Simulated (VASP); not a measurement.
Set up this calculation in VASP 6.6.1, as the native input.

```
Task                   : single point
Functional             : PBE
Potentials or basis    : VASP PAW PBE potentials, release 64 (Ca_sv)
Cutoff                 : 520 eV
k mesh                 : 6 × 6 × 6
Occupations            : gaussian, width 0.05 eV
Spin                   : no spin polarisation
Dipole correction      : no
Further INCAR settings : ALGO = Normal; EDIFF = 1e-06; NBANDS = 11
```

The structure of Ca lies in POSCAR:

```
Ca
1.0
   -2.2144248414      2.2144248414      2.2144248414
    2.2144248414     -2.2144248414      2.2144248414
    2.2144248414      2.2144248414     -2.2144248414
Ca
1
Direct
    0.0000000000      0.0000000000      0.0000000000
```

This isn't the form of Ca at room conditions, which is fcc.

The input as run:

INCAR

```
SYSTEM = Ca
PREC = Accurate
ENCUT = 520
EDIFF = 1E-6
ISMEAR = 0
SIGMA = 0.05
LREAL = .FALSE.
LASPH = .TRUE.
NELM = 100
ALGO = Normal
ISIF = 2
LWAVE = .FALSE.
LCHARG = .FALSE.
GGA = PE
NBANDS = 11
```

KPOINTS

```
regular mesh
0
G
  6 6 6
  0 0 0
```

Potentials or basis: VASP PAW PBE potentials, release 64 (Ca_sv).

Launch:

```bash
$ cat potpaw_PBE.64/Ca_sv/POTCAR > POTCAR
$ mpirun -np 1 vasp_std > vasp.out
```

Results of the run:

```json
{"Pressure": "-0.3 GPa", "Band gap on the k mesh": "zero (bands 5 and 6 overlap by 0.22 eV)"}
```

Run time: 7.1 s on 1 thread of Intel(R) Xeon(R) 6975P-C (Granite Rapids), with other jobs on the host, peak memory 0.16 GiB.
